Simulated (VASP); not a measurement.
**C3O: single point with PBE+D3(BJ)**

Crystal: C3O.

```
C O
1.0
     2.34803    0.00000    0.00000
     0.00000    2.34803    0.00000
     0.00000    0.00000    5.94770
C O
3 1
Direct
  0.00000 0.50000 0.00000
  0.50000 0.00000 0.00000
  0.00000 0.00000 0.50000
  0.50000 0.50000 0.50000
```

The cell was generated, and may not be a known phase.

- Program: VASP 6.6.1
- Task: single point
- Functional: PBE
- Dispersion: D3(BJ)
- Potentials or basis: VASP PAW PBE potentials, release 64 (C, O)
- Cutoff: 600 eV
- k mesh: 6 × 6 × 4
- Occupations: gaussian, width 0.1 eV
- Spin: no spin polarisation

```yaml
Pressure: 0.0 GPa
Band_gap_on_the_k_mesh: zero (bands 9 and 10 overlap by 1.19 eV)
Dispersion_energy_per_atom: -0.118 eV
```

Stress tensor (GPa, compression positive):
```
-0.04  0.00  0.00
 0.00 -0.04  0.00
 0.00  0.00  0.06
```

Levels at points of the mesh, in eV from the Fermi level:
| k point | band 7 | band 8 | band 9 | band 10 | band 11 | band 12 |
| --- | --- | --- | --- | --- | --- | --- |
| (0.00, 0.00, 0.00) | -3.56 | -2.76 | -2.76 | 2.88 | 6.29 | 6.47 |
| (0.50, 0.00, 0.00) | -2.61 | -0.59 | 0.44 | 2.07 | 2.82 | 3.19 |
| (0.50, 0.50, 0.00) | -6.71 | -6.71 | -4.39 | 0.46 | 1.54 | 1.54 |
| (0.00, 0.00, 0.50) | -3.29 | -2.76 | -2.76 | 2.60 | 6.48 | 8.03 |
| (0.50, 0.00, 0.50) | -1.62 | -0.95 | -0.93 | 2.07 | 2.88 | 3.19 |
| (0.50, 0.50, 0.50) | -6.73 | -6.73 | -4.36 | 0.56 | 1.63 | 1.63 |

Wall time 23 s on 1 thread of Intel(R) Xeon(R) Processor (Emerald Rapids), on a shared host, peak memory 0.16 GiB.

Caveat: the k points lie up to 0.45 Å⁻¹ apart, too coarse for converged energies and pressures of a metal.
